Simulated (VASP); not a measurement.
Write the native input for VASP 6.6.1 that does the following.

* Task: single point
* Functional: PBE
* Potentials or basis: VASP PAW PBE potentials, release 64 (Mo_sv, Te)
* Cutoff: 400 eV
* k mesh: 12 × 12 × 1
* Occupations: gaussian, width 0.02 eV
* Spin: no spin polarisation
* Dipole correction: yes
* Further INCAR settings: ALGO = Normal; EDIFF = 1e-06; NBANDS = 20; NELMDL = -8

The structure of Te2Mo (2H sheet) lies in POSCAR:

```
Te2Mo
1.0
    3.5550966322      0.0000000000      0.0000000000
   -1.7775483161      3.0788039964      0.0000000000
    0.0000000000      0.0000000000     30.8329319200
Mo Te
1 2
Direct
    0.3333333333      0.6666666667      0.2918956920
    0.6666666667      0.3333333333      0.3505301905
    0.6666666667      0.3333333333      0.2332611935
```

One way to write it, as run:

INCAR

```
SYSTEM = Te2Mo
  PREC = Accurate
  ENCUT = 400
  EDIFF = 1E-6
  ISMEAR = 0
  SIGMA = 0.02
  LREAL = .False.
  LASPH = .True.
  NELM = 120
  ALGO = Normal
  ISIF = 2
  LWAVE = .False.
  LCHARG = .True.
  LDIPOL = .True.
  IDIPOL = 3
  DIPOL = 0.5 0.5 0.292
  GGA = PE
  LELF = .True.
  LVHAR = .True.
  LVACPOTAV = .True.
  NBANDS = 20
  GGA_COMPAT = .False.
  NELMDL = -8
```

KPOINTS

```
Automatic mesh
0
Gamma
  12 12 1
  0 0 0
```

Potentials or basis: VASP PAW PBE potentials, release 64 (Mo_sv, Te).

Command:

```bash
$ cat potpaw_PBE.64/Mo_sv/POTCAR potpaw_PBE.64/Te/POTCAR > POTCAR
$ mpirun -np 1 vasp_std > vasp.out
```

It gave:

| Quantity | Value |
| --- | --- |
| Largest force | 0.014 eV/Å |
| Band gap on the k mesh | 1.08 eV, direct |

Caveat: spin-orbit coupling is left out, which moves the levels of the heavy elements.

Wall time 110 s on 1 thread of AMD EPYC 9R45 96-Core Processor (Zen 5), with other jobs on the host, peak memory 0.34 GiB.
